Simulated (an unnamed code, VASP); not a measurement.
**In: VASP beside the unnamed code**

File INCAR:

```
SYSTEM = In
ALGO     = Fast           ! electronic algorithm
EDIFF    = 1E-7           ! SCF threshold, eV
ENCUT    = 520            ! plane-wave cutoff, eV
GGA      = PE             ! functional
ISIF     = 2              ! what is computed and relaxed
ISMEAR   = 0              ! smearing method
LASPH    = .True.         ! aspherical terms in the spheres
LCHARG   = .False.        ! write CHGCAR
LREAL    = .False.        ! projectors in reciprocal space
LWAVE    = .False.        ! write WAVECAR
NBANDS   = 12             ! bands
NELM     = 80             ! most SCF steps
PREC     = Accurate       ! precision mode
SIGMA    = 0.15           ! smearing width, eV
```

File KPOINTS:

```
k-points
0
Gamma
  20 20 20
  0 0 0
```

POSCAR

```
In
1.0
   -1.7646147630      1.7646147630      2.2073566070
    1.7646147630     -1.7646147630      2.2073566070
    1.7646147630      1.7646147630     -2.2073566070
In
1
Direct
    0.0000000000      0.0000000000      0.0000000000
```

Input for the unnamed code:

```yaml
crystal:
  lattice:
    - [-1.764614763, 1.764614763, 2.207356607]
    - [1.764614763, -1.764614763, 2.207356607]
    - [1.764614763, 1.764614763, -2.207356607]
  atoms:
    - { symbol: In, position: [0.0, 0.0, 0.0] }
basis:
  ecutwfc: 420
kpoints:
  mp_grid: { grid: [20, 20, 20] }
hamiltonian:
  xc: pbe
scf:
  occupations: { method: gaussian, width: 0.15 }
output:
  forces: true
  stress: true
  eigenvalues: true
```

Alike in both runs: task single point; functional PBE; k mesh 20 × 20 × 20; occupations gaussian, width 0.15 eV; no spin polarisation.

|  | VASP | unnamed code |
| --- | --- | --- |
| version | VASP 6.6.1 | unnamed code |
| potentials or method | VASP PAW PBE potentials, release 64 (In_d) | scalar-relativistic, plane waves, PAW |
| plane-wave cutoff (eV) | 520 | 420 |
| valence electrons in the cell | 13 | 13 |

|  | VASP | unnamed code | unnamed code less VASP |
| --- | --- | --- | --- |
| gap on the k mesh at the Fermi level (eV) | none | none | - |
| pressure (GPa) | 0.0 | 0.0 | +0.07 |
| traceless stress, the component that is largest in VASP (GPa) | 0.47 | 0.47 | +0.001 |

A gap of «none» marks a metal or a gap that the smearing closes. The functional is the same, so the differences come from potentials, cutoffs and numerics.

Run times:

- unnamed code: 11 s of wall time on 1 thread of an Arm Neoverse V1, started by `dft run input.yaml --threads 1 --pin off --max-ram 2048MiB --backend cpu --events-out ev --progress --plain --runs-dir out`.

Each time is that of a single run on a host shared with other jobs, which can slow it. A run may also have computed things that aren't shown. The unnamed code was a development build. These times show the scale of the cost.
